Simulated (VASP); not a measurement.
# Sn2Te3Se (P-3m1) in VASP: notebook

Runs on Sn2Te3Se. Level: PBE. Tasks: single point.

Program: VASP 6.6.1. These are calculated values, not measurements. Logs are shortened: lines on timing, memory, paths and dates and some standing lists are left out, and cuts for length are marked.

### 1 The cell of the first run

It takes space group P-3m1 (No. 164, trigonal). Conventional cell: a = 4.529 Å, b = 4.529 Å, c = 11.003 Å, α = 90.00°, β = 90.00°, γ = 120.00°. Sn (site symmetry 3m) has 6 Te at 3.22 to 3.23 Å within 4.2 Å. Te (site symmetry -3m) has 6 Sn at 3.23 Å within 4.2 Å. Te (site symmetry 3m) has 3 Se at 3.13 Å and 3 Sn at 3.22 Å within 4.1 Å. Within 4.1 Å of Se (site symmetry -3m) lie 6 Te at 3.13 Å.

The cell was generated, and may not be a known phase.

### 2 Single point, PBE

Contents of INCAR:

```
  PREC = Accurate
  ENCUT = 520
  EDIFF = 1E-7
  ISMEAR = 0
  SIGMA = 0.1
  LREAL = F
  LASPH = T
  NELM = 60
  ALGO = Normal
  ISIF = 2
  LWAVE = F
  LCHARG = F
  GGA = PE
  NBANDS = 35
```

Contents of KPOINTS:

```
Automatic mesh
0
Gamma
  6 6 2
```

Contents of POSCAR:

```
Sn2Te3Se
1.0
    4.5294473900      0.0000000000      0.0000000000
   -2.2647236900      3.9226165000      0.0000000000
    0.0000000000      0.0000000000     11.0026424000
Sn Te Se
2 3 1
Direct
    0.3333333300      0.6666666700      0.6716859900
    0.6666666700      0.3333333300      0.3283140100
    0.0000000000      0.0000000000      0.5000000000
    0.3333333300      0.6666666700      0.1569260100
    0.6666666700      0.3333333300      0.8430739900
    0.0000000000      0.0000000000      0.0000000000
```

Potentials or basis: VASP PAW PBE potentials, release 64 (Sn_d, Te, Se).

Started as:

```bash
$ cat potpaw_PBE.64/Sn_d/POTCAR potpaw_PBE.64/Te/POTCAR potpaw_PBE.64/Se/POTCAR > POTCAR
$ mpirun -np 1 vasp_std > vasp.out
```

OUTCAR:

```text
PREC = Accurate
   ENCUT = 520
   EDIFF = 1E-7
   ISMEAR = 0
   LREAL = F
   LASPH = T
   NELM = 60
   ISIF = 2
   GGA = PE

 ion  position               nearest neighbor table
   1  0.333  0.667  0.672-   5 3.22   5 3.22   5 3.22   3 3.23   3 3.23   3 3.23
   2  0.667  0.333  0.328-   4 3.22   4 3.22   4 3.22   3 3.23   3 3.23   3 3.23
   3  0.000  0.000  0.500-   1 3.23   2 3.23   1 3.23   2 3.23   2 3.23   1 3.23
   4  0.333  0.667  0.157-   6 3.13   6 3.13   6 3.13   2 3.22   2 3.22   2 3.22
   5  0.667  0.333  0.843-   6 3.13   6 3.13   6 3.13   1 3.22   1 3.22   1 3.22
   6  0.000  0.000  0.000-   4 3.13   5 3.13   4 3.13   5 3.13   5 3.13   4 3.13

  LATTYP: Found a hexagonal cell.
 ALAT       =     4.5294473900
 C/A-ratio  =     2.4291357096

  Lattice vectors:

 A1 = (   4.5294473900,   0.0000000000,   0.0000000000)
 A2 = (  -2.2647236900,   3.9226165000,   0.0000000000)
 A3 = (   0.0000000000,   0.0000000000,  11.0026424000)

Analysis of symmetry for initial positions (statically):
=====================================================================
 Subroutine PRICEL returns:
 Original cell was already a primitive cell.

 Routine SETGRP: Setting up the symmetry group for a
 hexagonal supercell.

 Subroutine GETGRP returns: Found 12 space group operations
 (whereof 12 operations were pure point group operations)
 out of a pool of 24 trial point group operations.

The static configuration has the point symmetry D_3d.

Analysis of symmetry for dynamics (positions and initial velocities):
=====================================================================
 Subroutine PRICEL returns:
 Original cell was already a primitive cell.

 Routine SETGRP: Setting up the symmetry group for a
 hexagonal supercell.

 Subroutine GETGRP returns: Found 12 space group operations
 (whereof 12 operations were pure point group operations)
 out of a pool of 24 trial point group operations.

The dynamic configuration has the point symmetry D_3d.

 Subroutine INISYM returns: Found 12 space group operations
 (whereof 12 operations are pure point group operations),
 and found     1 'primitive' translations

----------------------------------------------------------------------------------------

                                     Primitive cell

  volume of cell :     195.4871

  direct lattice vectors                    reciprocal lattice vectors
     4.529447390  0.000000000  0.000000000     0.220777484  0.127465940  0.000000000
    -2.264723690  3.922616500  0.000000000     0.000000000  0.254931880  0.000000000
     0.000000000  0.000000000 11.002642400     0.000000000  0.000000000  0.090887258

  length of vectors
     4.529447390  4.529447383 11.002642400     0.254931880  0.254931880  0.090887258

  position of ions in fractional coordinates (direct lattice)
     0.333333330  0.666666670  0.671685990
     0.666666670  0.333333330  0.328314010
     0.000000000  0.000000000  0.500000000
     0.333333330  0.666666670  0.156926010
     0.666666670  0.333333330  0.843073990
     0.000000000  0.000000000  0.000000000

  ion indices of the primitive-cell ions
   primitive index   ion index
                 1           1
                 2           2
                 3           3
                 4           4
                 5           5
                 6           6

----------------------------------------------------------------------------------------

 KPOINTS: Automatic mesh

Automatic generation of k-mesh.
 Grid dimensions read from file:
 generate k-points for:    6    6    2

 Generating k-lattice:

  Cartesian coordinates                     Fractional coordinates (reciprocal lattice)
     0.036796247  0.021244323  0.000000000     0.166666667  0.000000000  0.000000000
     0.000000000  0.042488647  0.000000000     0.000000000  0.166666667  0.000000000
     0.000000000  0.000000000  0.045443629     0.000000000  0.000000000  0.500000000

  Length of vectors
     0.042488647  0.042488647  0.045443629

  Shift w.r.t. Gamma in fractional coordinates (k-lattice)
     0.000000000  0.000000000  0.000000000

 Subroutine IBZKPT returns following result:
 ===========================================

 Found     14 irreducible k-points:

 Following reciprocal coordinates:
            Coordinates               Weight
  0.000000  0.000000  0.000000      1.000000
  0.166667  0.000000  0.000000      6.000000
  0.333333  0.000000  0.000000      6.000000
  0.500000  0.000000  0.000000      3.000000
  0.166667  0.166667  0.000000      6.000000
  0.333333  0.166667  0.000000     12.000000
  0.333333  0.333333  0.000000      2.000000
  0.000000  0.000000  0.500000      1.000000
  0.166667  0.000000  0.500000      6.000000
  0.333333  0.000000  0.500000      6.000000
  0.500000  0.000000  0.500000      3.000000
  0.166667  0.166667  0.500000      6.000000
  0.333333  0.166667  0.500000     12.000000
  0.333333  0.333333  0.500000      2.000000
   k-points           NKPTS =     14   k-points in BZ     NKDIM =     14   number of bands    NBANDS=     35
   number of dos      NEDOS =    301   number of ions     NIONS =      6
   total plane-waves  NPLWV = 108864
   dimension x,y,z NGX =    36 NGY =   36 NGZ =   84
   dimension x,y,z NGXF=    72 NGYF=   72 NGZF=  168
   ions per type =               2   3   1
   NGX,Y,Z   is equivalent  to a cutoff of  13.21, 13.21, 12.69 a.u.
   NGXF,Y,Z  is equivalent  to a cutoff of  26.43, 26.43, 25.38 a.u.
 SYSTEM =  unknown system
   PREC   = accura    normal or accurate (medium, high low for compatibility)
   ISTART =      0    job   : 0-new  1-cont  2-samecut
   ICHARG =      2    charge: 1-file 2-atom 10-const
   ISPIN  =      1    spin polarized calculation?
   LNONCOLLINEAR =      F non collinear calculations
   LSORBIT =      F    spin-orbit coupling
   LASPH  =      T    aspherical Exc in radial PAW
   ENCUT  =  520.0 eV  38.22 Ry    6.18 a.u.   8.42  8.42 20.46*2*pi/ulx,y,z
   NELM   =     60;   NELMIN=  2; NELMDL= -5     # of ELM steps
   EDIFF  = 0.1E-06   stopping-criterion for ELM
   LREAL  =      F    real-space projection
   EDIFFG = 0.1E-05   stopping-criterion for IOM
   NSW    =      0    number of steps for IOM
   IBRION =     -1    ionic relax: 0-MD 1-quasi-New 2-CG
   NFREE  =      0    steps in history (QN), initial steepest desc. (CG)
   ISIF   =      2    stress and relaxation
   ISYM   =      2    0-nonsym 1-usesym 2-fastsym
   POTIM  = 0.5000    time-step for ionic-motion
   TEBEG  =    0.0;   TEEND  =   0.0 temperature during run
   PSTRESS=    0.0 pullay stress
   NELECT =      52.0000    total number of electrons
   NUPDOWN=      -1.0000    fix difference up-down
   EMIN   =  10.00;   EMAX   =-10.00  energy-range for DOS
   EFERMI =   0.00;   METHOD = LEGACY
   ISMEAR =     0;   SIGMA  =   0.10  broadening in eV -4-tet -1-fermi 0-gaus
   EFERMI_NEDOS =   21; number of points for ismear=-14 and -15
   IALGO  =     38    algorithm
   IMIX   =      4    mixing-type and parameters
     AMIX     =   0.40;   BMIX     =  1.00
     AMIX_MAG =   1.60;   BMIX_MAG =  1.00
  volume/ion in A,a.u.               =      32.58       219.87
  Fermi-wavevector in a.u.,A,eV,Ry     =   1.052858  1.989614 15.082202  1.108511
  Thomas-Fermi vector in A             =   2.187957
   LORBIT       =      0    0 simple, 1 ext, 2 COOP (PROOUT), +10 PAW based schemes
   GGA     = PE    functional components
   LHFCALC =     F    Hartree Fock is set to
   AEXX    =    0.0000 exact exchange contribution
   IVDW    =     0    specifies the selected vdW correction
   LEPSILON=     F    determine dielectric tensor
   LRPA    =     F    only Hartree local field effects (RPA)
 non-spin polarized calculation
 Gauss-broadening in eV      SIGMA  =   0.10
  energy-cutoff  :      520.00
  volume of cell :      195.49
 maximum number of plane-waves:      5315
 NGX is ok and might be reduce to    36

 number of electron      52.0000000 magnetization

 Free energy of the ion-electron system (eV)
  ---------------------------------------------------
  ext. energy  EPLUGINS =         0.00000000
  ---------------------------------------------------
  free energy    TOTEN  =       -20.86875886 eV

  energy without entropy =      -20.83326923  energy(sigma->0) =      -20.85101404

 E-fermi :   5.3129     XC(G=0):  -9.1682

 val. band max:        5.2908251594   @ k =   0.1667   0.0000   0.5000
 cond. band min:       5.3148163833   @ k =   0.1667   0.1667   0.0000
 fundamental gap:      0.0239912239
 Fermi energy:         5.3129012876

 k-point     1 :       0.0000    0.0000    0.0000
  band No.  band energies     occupation
      1     -16.1352      2.00000
      2     -16.1352      2.00000
      3     -16.1336      2.00000
      4     -16.1336      2.00000
      5     -16.1302      2.00000
      6     -16.1294      2.00000
[... 27 lines left out ...]
     34       8.4326      0.00000
     35      10.6136      0.00000

 k-point     2 :       0.1667    0.0000    0.0000
  band No.  band energies     occupation
      1     -16.1370      2.00000
      2     -16.1347      2.00000
      3     -16.1346      2.00000
      4     -16.1329      2.00000
      5     -16.1297      2.00000
      6     -16.1288      2.00000
[... 27 lines left out ...]
     34       8.8194      0.00000
     35      10.0617      0.00000

 k-point     3 :       0.3333    0.0000    0.0000
  band No.  band energies     occupation
      1     -16.1409      2.00000
      2     -16.1374      2.00000
      3     -16.1346      2.00000
      4     -16.1316      2.00000
      5     -16.1304      2.00000
      6     -16.1277      2.00000
[... 27 lines left out ...]
     34       9.0572      0.00000
     35       9.7389      0.00000

 k-point     4 :       0.5000    0.0000    0.0000
  band No.  band energies     occupation
      1     -16.1428      2.00000
      2     -16.1387      2.00000
      3     -16.1349      2.00000
      4     -16.1312      2.00000
      5     -16.1309      2.00000
      6     -16.1281      2.00000
[... 27 lines left out ...]
     34       9.6178      0.00000
     35      10.6713      0.00000

 k-point     5 :       0.1667    0.1667    0.0000
  band No.  band energies     occupation
      1     -16.1390      2.00000
      2     -16.1370      2.00000
      3     -16.1338      2.00000
      4     -16.1331      2.00000
      5     -16.1288      2.00000
      6     -16.1287      2.00000
[... 258 lines left out ...]
 k-point    12 :       0.1667    0.1667    0.5000
  band No.  band energies     occupation
      1     -16.1390      2.00000
      2     -16.1370      2.00000
      3     -16.1338      2.00000
      4     -16.1331      2.00000
      5     -16.1288      2.00000
      6     -16.1287      2.00000
[... 27 lines left out ...]
     34       9.2218      0.00000
     35       9.8126      0.00000

 k-point    13 :       0.3333    0.1667    0.5000
  band No.  band energies     occupation
      1     -16.1413      2.00000
      2     -16.1378      2.00000
      3     -16.1355      2.00000
      4     -16.1324      2.00000
      5     -16.1294      2.00000
      6     -16.1269      2.00000
[... 27 lines left out ...]
     34       9.7374      0.00000
     35      10.1520      0.00000

 k-point    14 :       0.3333    0.3333    0.5000
  band No.  band energies     occupation
      1     -16.1401      2.00000
      2     -16.1370      2.00000
      3     -16.1370      2.00000
      4     -16.1337      2.00000
      5     -16.1266      2.00000
      6     -16.1266      2.00000
[... 27 lines left out ...]
     34       9.4995      0.00000
     35      11.3005      0.00000

------------------------ aborting loop because EDIFF is reached ----------------------------------------

  FORCE on cell =-STRESS in cart. coord.  units (eV):
  Direction    XX          YY          ZZ          XY          YZ          ZX
  --------------------------------------------------------------------------------------
  -------------------------------------------------------------------------------------
  Total       -2.9139800     -2.9139800     -4.1353664     -0.0000000      0.0000000      0.0000000
  in kB      -23.8824614    -23.8824613    -33.8927264     -0.0000000      0.0000000      0.0000000
  external PRESSURE =     -27.2192164 kB  Pullay stress =       0.0000000 kB

 VOLUME and BASIS-vectors are now :
 -----------------------------------------------------------------------------
  energy-cutoff  :      520.00
  volume of cell :      195.49
      direct lattice vectors                 reciprocal lattice vectors
     4.529447390  0.000000000  0.000000000     0.220777484  0.127465940  0.000000000
    -2.264723690  3.922616500  0.000000000     0.000000000  0.254931880  0.000000000
     0.000000000  0.000000000 11.002642400     0.000000000  0.000000000  0.090887258

 POSITION                                       TOTAL-FORCE (eV/Angst)
 -----------------------------------------------------------------------------------
     -0.00000      2.61508      7.39032        -0.000000      0.000000      0.362585
      2.26472      1.30754      3.61232         0.000000      0.000000     -0.362585
      0.00000      0.00000      5.50132        -0.000000      0.000000     -0.000000
     -0.00000      2.61508      1.72660         0.000000      0.000000      0.330397
      2.26472      1.30754      9.27604        -0.000000     -0.000000     -0.330397
      0.00000      0.00000      0.00000        -0.000000      0.000000     -0.000000
 -----------------------------------------------------------------------------------
    total drift:                                0.000000      0.000000      0.000000

  FREE ENERGIE OF THE ION-ELECTRON SYSTEM (eV)
  ---------------------------------------------------
  free  energy   TOTEN  =       -20.8687588604 eV

  energy  without entropy=      -20.8332692286  energy(sigma->0) =      -20.85101404
```

It took 55 s on 1 thread of AMD EPYC 9R45 (Zen 5), shared host; peak memory 0.33 GiB.

What came out:

* Free energy: -20.8688 eV
* Pressure: -2.7 GPa
* Largest force: 0.363 eV/Å
* Band gap on the k mesh: zero (bands 26 and 27 overlap by 1.00 eV)

Forces on the atoms (eV/Å):
```
Sn   0.000  0.000  0.363
Sn   0.000  0.000 -0.363
Te   0.000  0.000  0.000
Te   0.000  0.000  0.330
Te   0.000  0.000 -0.330
Se   0.000  0.000  0.000
```

Caveat: spin-orbit coupling is left out, which moves the levels of the heavy elements.

### 3 Single point, PBE

This run uses another cell than the first one, of 30.26 Å³/atom.

Contents of INCAR:

```
SYSTEM = Sn2Te3Se
PREC     = Accurate       ! precision mode
ENCUT    = 520            ! plane-wave cutoff, eV
EDIFF    = 1E-7           ! SCF threshold, eV
ISMEAR   = 0              ! smearing method
SIGMA    = 0.1            ! smearing width, eV
LREAL    = .FALSE.        ! projectors in reciprocal space
LASPH    = .TRUE.         ! aspherical terms in the spheres
NELM     = 60             ! most SCF steps
ALGO     = Normal         ! electronic algorithm
ISIF     = 2              ! what is computed and relaxed
LWAVE    = .FALSE.        ! write WAVECAR
LCHARG   = .FALSE.        ! write CHGCAR
GGA      = PE             ! functional
NBANDS   = 35             ! bands
```

Contents of KPOINTS:

```
Automatic mesh
0
G
  12 12 4
  0 0 0
```

Contents of POSCAR:

```
Sn2Te3Se
1.0
    4.4256030305     -0.0000000028      0.0000000000
   -2.2128015128      3.8326846529      0.0000000000
    0.0000000000      0.0000000000     10.7022434186
Sn Te Se
2 3 1
Direct
    0.3333333333      0.6666666667      0.6780513819
    0.6666666667      0.3333333333      0.3219486181
    0.0000000000      0.0000000000      0.5000000000
    0.3333333333      0.6666666667      0.1655869119
    0.6666666667      0.3333333333      0.8344130881
    0.0000000000      0.0000000000      0.0000000000
```

Potentials or basis: VASP PAW PBE potentials, release 64 (Sn_d, Te, Se).

Started as:

```bash
$ cat potpaw_PBE.64/Sn_d/POTCAR potpaw_PBE.64/Te/POTCAR potpaw_PBE.64/Se/POTCAR > POTCAR
$ mpirun -np 1 vasp_std > vasp.out
```

Run time: 4.1 min. Hardware: 1 thread of AMD EPYC 9R45 (Zen 5), shared host; peak memory 0.55 GiB.

Results (log left out):

| Property | Result |
| --- | --- |
| Free energy | -21.0835 eV |
| Pressure | 0.0 GPa |
| Largest force | 0.008 eV/Å |
| Band gap on the k mesh | zero (bands 26 and 27 overlap by 1.07 eV) |

Forces in eV/Å, atoms in the order of the input:
```
Sn   0.000  0.000 -0.005
Sn   0.000  0.000  0.005
Te   0.000  0.000  0.000
Te   0.000  0.000 -0.008
Te   0.000  0.000  0.008
Se   0.000  0.000  0.000
```

Levels at points of the mesh, in eV from the Fermi level:
```csv
k point,band 24,band 25,band 26,band 27,band 28,band 29
"(0.00, 0.00, 0.00)",-1.03,-0.96,-0.49,-0.49,0.77,1.01
"(0.50, 0.00, 0.00)",-2.11,-1.93,0.15,0.80,1.57,1.87
"(0.00, 0.00, 0.50)",-1.47,-0.67,-0.67,-0.13,0.04,1.64
"(0.50, 0.00, 0.50)",-1.43,-0.62,-0.42,-0.30,-0.14,2.81
```

Caveat: spin-orbit coupling is left out, which moves the levels of the heavy elements.

### 4 Single point, PBE

This run uses another cell than the first one, of 30.26 Å³/atom.

Contents of INCAR:

```
PREC = Accurate
ENCUT = 520
EDIFF = 1E-7
ISMEAR = 0
SIGMA = 0.1
LREAL = F
LASPH = T
NELM = 80
ALGO = Normal
ISIF = 2
LWAVE = F
LCHARG = F
GGA = PE
NBANDS = 35
```

Contents of KPOINTS:

```
regular mesh
0
Gamma
  12 12 4
```

POSCAR is that of step 3.

Started as:

```bash
$ cat potpaw_PBE.64/Sn_d/POTCAR potpaw_PBE.64/Te/POTCAR potpaw_PBE.64/Se/POTCAR > POTCAR
$ mpirun -np 1 vasp_std > vasp.out
```

It took 3.9 min on 1 thread of AMD EPYC 9R45 (Zen 5), shared host; peak memory 0.55 GiB.

Results (log left out):

| Property | Result |
| --- | --- |
| Free energy | -21.0835 eV |
| Pressure | 0.0 GPa |
| Largest force | 0.008 eV/Å |
| Band gap on the k mesh | zero (bands 26 and 27 overlap by 1.07 eV) |

Forces on the atoms (eV/Å):
```
Sn   0.000  0.000 -0.005
Sn   0.000  0.000  0.005
Te   0.000  0.000  0.000
Te   0.000  0.000 -0.008
Te   0.000  0.000  0.008
Se   0.000  0.000  0.000
```

Levels at points of the mesh, in eV from the Fermi level:
| k point | band 23 | band 24 | band 25 | band 26 | band 27 | band 28 | band 29 | band 30 |
| --- | --- | --- | --- | --- | --- | --- | --- | --- |
| (0.00, 0.00, 0.00) | -1.60 | -1.03 | -0.96 | -0.49 | -0.49 | 0.77 | 1.01 | 1.46 |
| (0.50, 0.00, 0.00) | -2.45 | -2.11 | -1.93 | 0.15 | 0.80 | 1.57 | 1.87 | 2.24 |
| (0.00, 0.00, 0.50) | -1.47 | -1.47 | -0.67 | -0.67 | -0.13 | 0.04 | 1.64 | 1.96 |
| (0.50, 0.00, 0.50) | -1.47 | -1.43 | -0.62 | -0.42 | -0.30 | -0.14 | 2.81 | 3.06 |

Caveat: spin-orbit coupling is left out, which moves the levels of the heavy elements.

The gap in the log of VASP goes by the Fermi energy; the results here count the filled bands.